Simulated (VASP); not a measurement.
Crystal: SnTe.

```
Sn Te
1.0
     0.00000    3.18935    3.18935
     3.18935    0.00000    3.18935
     3.18935    3.18935    0.00000
Sn Te
1 1
Direct
  0.00000 0.00000 0.00000
  0.50000 0.50000 0.50000
```

Base run:

* Program: VASP 6.6.1
* Functional: r2SCAN
* Potentials or basis: VASP PAW PBE potentials, release 64 (Sn_d, Te)
* Cutoff: 550 eV
* k mesh: 6 × 6 × 6
* Occupations: fermi-dirac, width 0.02 eV
* Spin: no spin polarisation

Its results: band gap on the k mesh 0.14 eV; pressure 0.0 GPa.

**Question.** The run is repeated on the same cell with these changes: functional from r2SCAN to PBE; cutoff from 550 eV to 500 eV. What comes out?

**Answer.** Band gap on the k mesh 0.01 eV; pressure 0.6 GPa.

Caveats: semilocal functionals underestimate gaps, and a narrow one can read as zero; spin-orbit coupling is left out, which moves the levels of the heavy elements; the PAW data sets were made with another functional, which shifts forces and pressure a little (at least some runs).

A k mesh can miss the band edges.

Wall times with 2 atoms in the input: PBE single point, 14 s; r2SCAN single point, 2.1 min. They ran on one MPI rank of Intel Xeon 8481C. Launch command: `mpirun -np 1 vasp_std > vasp.out`. The times give a sense of scale, and aren't a controlled comparison. The hosts were shared with other jobs.
